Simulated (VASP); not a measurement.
Set up this calculation in VASP 6.6.1, as the native input.

```
Task                   : single point
Functional             : LDA
Potentials or basis    : VASP PAW LDA potentials, release 64 (Mo_sv, Se)
Cutoff                 : 400 eV
k mesh                 : 12 × 12 × 1
Occupations            : gaussian, width 0.01 eV
Spin                   : no spin polarisation
Dipole correction      : yes
Further INCAR settings : ALGO = Normal; EDIFF = 1e-06; NBANDS = 35; NELMDL = -8
```

The structure of MoSe2 lies in POSCAR:

```
MoSe2
1.0
    3.3061091499      0.0000000000      0.0000000000
   -1.6530545750      2.8631745115      0.0000000000
    0.0000000000      0.0000000000     44.2954452752
Mo Se
2 4
Direct
    0.3333333333      0.6666666667      0.2412422928
    0.3333333333      0.6666666667      0.3908768749
    0.6666666667      0.3333333333      0.2786308371
    0.6666666667      0.3333333333      0.2038477210
    0.0000000000      0.0000000000      0.4282714467
    0.0000000000      0.0000000000      0.3534883306
```

One way to write it, as run:

INCAR

```
SYSTEM = MoSe2
  PREC = Accurate
  ENCUT = 400
  EDIFF = 1E-6
  ISMEAR = 0
  SIGMA = 0.01
  LREAL = .False.
  LASPH = .True.
  NELM = 120
  ALGO = Normal
  ISIF = 2
  LWAVE = .False.
  LCHARG = .True.
  LDIPOL = .True.
  IDIPOL = 3
  DIPOL = 0.5 0.5 0.316
  LELF = .True.
  LVHAR = .True.
  LVACPOTAV = .True.
  NBANDS = 35
  GGA_COMPAT = .False.
  NELMDL = -8
```

KPOINTS

```
Automatic mesh
0
Gamma
  12 12 1
  0 0 0
```

Potentials or basis: VASP PAW LDA potentials, release 64 (Mo_sv, Se).

The run is started by

```bash
$ cat potpaw_LDA.64/Mo_sv/POTCAR potpaw_LDA.64/Se/POTCAR > POTCAR
$ mpirun -np 1 vasp_std > vasp.out
```

It gave:

* Largest force: 0.304 eV/Å
* Band gap on the k mesh: 1.24 eV (least direct gap 1.46 eV)

Wall time 12 min on 1 thread of Oxide Virtual Turin-like Processor, with other jobs on the host, peak memory 0.36 GiB.
